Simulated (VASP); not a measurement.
Crystal: Zr2OF2.

```xyz
10
Lattice="6.2422 0.0000 0.0000 0.0000 6.2422 0.0000 0.0000 0.0000 3.4965" Properties=species:S:1:pos:R:3 pbc="T T T"
Zr    3.8772    0.7561    0.0000
Zr    2.3650    5.4861    0.0000
Zr    5.4861    3.8772    0.0000
Zr    0.7561    2.3650    0.0000
O     0.0000    0.0000    0.0000
O     3.1211    3.1211    0.0000
F     1.1182    4.2393    1.7482
F     5.1240    2.0029    1.7482
F     2.0029    1.1182    1.7482
F     4.2393    5.1240    1.7482
```

The cell was generated, and may not be a known phase.

| Item | Value |
| --- | --- |
| Program | VASP 6.6.1 |
| Task | relaxation of cell and atoms |
| Functional | PBE |
| Potentials or basis | VASP PAW PBE potentials, release 64 (Zr_sv, O, F) |
| Cutoff | 600 eV |
| k mesh | 4 × 4 × 6 |
| Occupations | gaussian, width 0.1 eV |
| Spin | no spin polarisation |

At the start: pressure 2.3 GPa; volume 13.62 Å³/atom.

Question: Where does the relaxation end?

Answer: Over 17 steps the energy falls by 1309.4 meV/atom and the volume is 15.47 Å³/atom (+13.5 %); space group P4/mbm (No. 127, to 0.1 Å) before and after.

Step by step:
```tsv
step	energy change (eV)	largest force (eV/Å)	pressure (GPa)	volume (Å³)
1	0.0000	9.0057	2.32	136.24
2	-8.1167	1.3563	-2.97	140.00
3	-8.8984	0.9073	-0.34	140.95
4	-9.9417	0.7154	5.99	142.78
5	-10.7640	0.6503	13.66	146.24
6	-6.6142	9.1235	-0.64	152.34
7	-11.1513	1.0161	12.92	146.91
8	-13.0175	0.1640	4.11	149.74
9	-13.0075	0.1894	5.09	149.50
10	-12.7337	0.1602	-8.89	166.28
11	-13.0878	0.0661	-0.09	154.74
12	-13.0879	0.0664	0.03	154.60
13	-13.0848	0.0439	-0.06	155.32
14	-13.0922	0.0540	-0.01	154.91
15	-13.0929	0.0423	-0.03	154.91
16	-13.0936	0.0450	-0.08	154.89
17	-13.0940	0.0337	0.15	154.68
```

Final structure:
```yaml
crystal:
  lattice:
    - [6.05591, 0.00000, 0.00000]
    - [0.00000, 6.05591, 0.00000]
    - [0.00000, 0.00000, 4.21772]
  atoms:
    - { symbol: Zr, position: [0.81516, 0.31516, 0.00000] }
    - { symbol: Zr, position: [0.18484, 0.68484, 0.00000] }
    - { symbol: Zr, position: [0.68484, 0.81516, 0.00000] }
    - { symbol: Zr, position: [0.31516, 0.18484, 0.00000] }
    - { symbol: O, position: [0.00000, 0.00000, 0.00000] }
    - { symbol: O, position: [0.50000, 0.50000, 0.00000] }
    - { symbol: F, position: [0.18579, 0.68579, 0.50000] }
    - { symbol: F, position: [0.81421, 0.31421, 0.50000] }
    - { symbol: F, position: [0.31421, 0.18579, 0.50000] }
    - { symbol: F, position: [0.68579, 0.81421, 0.50000] }
```

Caveat: a cell axis changed by over 15 % at a fixed basis, so the end point is rough.

Run time: the PBE cell relaxation behind this (10 atoms in its input) took 46 min on one MPI rank of virtual AMD Turin. The command was `mpirun -np 1 vasp_std > vasp.out`. The host was shared with other jobs.
